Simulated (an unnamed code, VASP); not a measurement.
# C in VASP and in the unnamed code

INCAR

```
SYSTEM = C
PREC     = Accurate       ! precision mode
ENCUT    = 520            ! plane-wave cutoff, eV
EDIFF    = 1E-6           ! SCF threshold, eV
ISMEAR   = 0              ! smearing method
SIGMA    = 0.05           ! smearing width, eV
LREAL    = .False.        ! projectors in reciprocal space
LASPH    = .True.         ! aspherical terms in the spheres
NELM     = 80             ! most SCF steps
ALGO     = Normal         ! electronic algorithm
ISIF     = 2              ! what is computed and relaxed
LWAVE    = .False.        ! write WAVECAR
LCHARG   = .False.        ! write CHGCAR
NBANDS   = 36             ! bands
```

KPOINTS

```
regular mesh
0
Gamma
  12 12 2
  0 0 0
```

POSCAR

```
C
1.0
    2.3758000000      0.0000000000      0.0000000000
   -1.1879000000      2.0575031543      0.0000000000
    0.0000000000      0.0000000000     12.7015000000
C
12
Direct
    0.0000000000      0.0000000000      0.1868599868
    0.0000000000      0.0000000000      0.6868599868
    0.0000000000      0.0000000000      0.3131400132
    0.0000000000      0.0000000000      0.8131400132
    0.3333333333      0.6666666667      0.5207718743
    0.6666666667      0.3333333333      0.0207718743
    0.3333333333      0.6666666667      0.9792281257
    0.6666666667      0.3333333333      0.4792281257
    0.3333333333      0.6666666667      0.6450609412
    0.6666666667      0.3333333333      0.1450609412
    0.3333333333      0.6666666667      0.8549390588
    0.6666666667      0.3333333333      0.3549390588
```

Input for the unnamed code:

```yaml
crystal:
  lattice:
    - [2.3758, 0.0, 0.0]
    - [-1.1879, 2.0575031543, 0.0]
    - [0.0, 0.0, 12.7015]
  atoms:
    - { symbol: C, position: [0.0, 0.0, 0.1868599868] }
    - { symbol: C, position: [0.0, 0.0, 0.6868599868] }
    - { symbol: C, position: [0.0, 0.0, 0.3131400132] }
    - { symbol: C, position: [0.0, 0.0, 0.8131400132] }
    - { symbol: C, position: [0.3333333333, 0.6666666667, 0.5207718743] }
    - { symbol: C, position: [0.6666666667, 0.3333333333, 0.0207718743] }
    - { symbol: C, position: [0.3333333333, 0.6666666667, 0.9792281257] }
    - { symbol: C, position: [0.6666666667, 0.3333333333, 0.4792281257] }
    - { symbol: C, position: [0.3333333333, 0.6666666667, 0.6450609412] }
    - { symbol: C, position: [0.6666666667, 0.3333333333, 0.1450609412] }
    - { symbol: C, position: [0.3333333333, 0.6666666667, 0.8549390588] }
    - { symbol: C, position: [0.6666666667, 0.3333333333, 0.3549390588] }
basis:
  ecutwfc: 520.0
kpoints:
  mp_grid: { grid: [12, 12, 2] }
hamiltonian:
  xc: lda
  pseudopotentials: { kind: paw, paw: { folder: soft_1 } }
scf:
  occupations: { method: gaussian, width: 0.05 }
output:
  forces: true
  stress: true
  eigenvalues: true
```

Alike in both runs: task single point; functional LDA; k mesh 12 × 12 × 2; occupations gaussian, width 0.05 eV; no spin polarisation.

|  | VASP | unnamed code |
| --- | --- | --- |
| version | VASP 6.6.1 | unnamed code |
| potentials or method | VASP PAW LDA potentials, release 64 (C), cutoff 520 eV | scalar-relativistic, plane waves, PAW |
| valence electrons in the cell | 48 | 48 |

```tsv
	VASP	unnamed code	unnamed code less VASP
gap on the k mesh at the Fermi level (eV)	3.47	3.47	0.000
least direct gap on the mesh (eV)	3.47	3.47	0.000
rms of the force components (eV/Å)	0.194	0.176	-0.0179
```

LDA's correlation is that of Perdew and Zunger in VASP and of Perdew and Wang (1992) in the unnamed code. Atom by atom the forces differ by 0.018 eV/Å (rms over components).

Time and hardware:

|  | VASP | unnamed code |
| --- | --- | --- |
| wall time | not given | 6 s |
| run on | 1 core | 2 threads |
| processor | Intel Xeon Platinum 8488C (Sapphire Rapids) | Arm Neoverse N1 |
| launch command | `mpirun -np 1 vasp_std > vasp.out` | `dft run input.yaml --threads 2 --pin off --max-ram 4096MiB --backend cpu --events-out ev --progress --plain --runs-dir out` |

Each time is that of a single run on a shared host, so it is rough. A run may also have computed things that aren't shown. The unnamed code was a development build.
